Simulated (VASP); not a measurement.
Write the native input for VASP 6.6.1 that does the following.

* Task: single point
* Functional: LDA
* Potentials or basis: VASP PAW LDA potentials, release 64 (Hf_pv)
* Cutoff: 500 eV
* k mesh: 18 × 18 × 18
* Occupations: gaussian, width 0.1 eV
* Spin: no spin polarisation
* Dipole correction: no
* Further INCAR settings: ALGO = Normal; EDIFF = 1e-06; NBANDS = 11

The structure of Hf lies in POSCAR:

```
Hf
1.0
   -1.5278103561      1.5278103561      1.5278103561
    1.5278103561     -1.5278103561      1.5278103561
    1.5278103561      1.5278103561     -1.5278103561
Hf
1
Direct
    0.0000000000      0.0000000000      0.0000000000
```

This isn't the form of Hf at room conditions, which is hcp.

The input as run:

INCAR

```
PREC = Accurate
ENCUT = 500
EDIFF = 1E-6
ISMEAR = 0
SIGMA = 0.1
LREAL = False
LASPH = True
NELM = 120
ALGO = Normal
ISIF = 2
LWAVE = False
LCHARG = False
GGA = CA
NBANDS = 11
GGA_COMPAT = False
```

KPOINTS

```
Automatic mesh
0
Gamma
  18 18 18
```

Potentials or basis: VASP PAW LDA potentials, release 64 (Hf_pv).

Command:

```bash
$ cat potpaw_LDA.64/Hf_pv/POTCAR > POTCAR
$ mpirun -np 1 vasp_std > vasp.out
```

Results of the run:

The pressure is 75.3 GPa and the band gap on the k mesh is zero (bands 5 and 6 overlap by 2.86 eV).

Caveat: the cell stands under pressure; spin-orbit coupling is left out, which moves the levels of the heavy elements.

Run time: 21 s on 1 thread of Intel Xeon 8481C, on a shared host, peak memory 0.14 GiB.
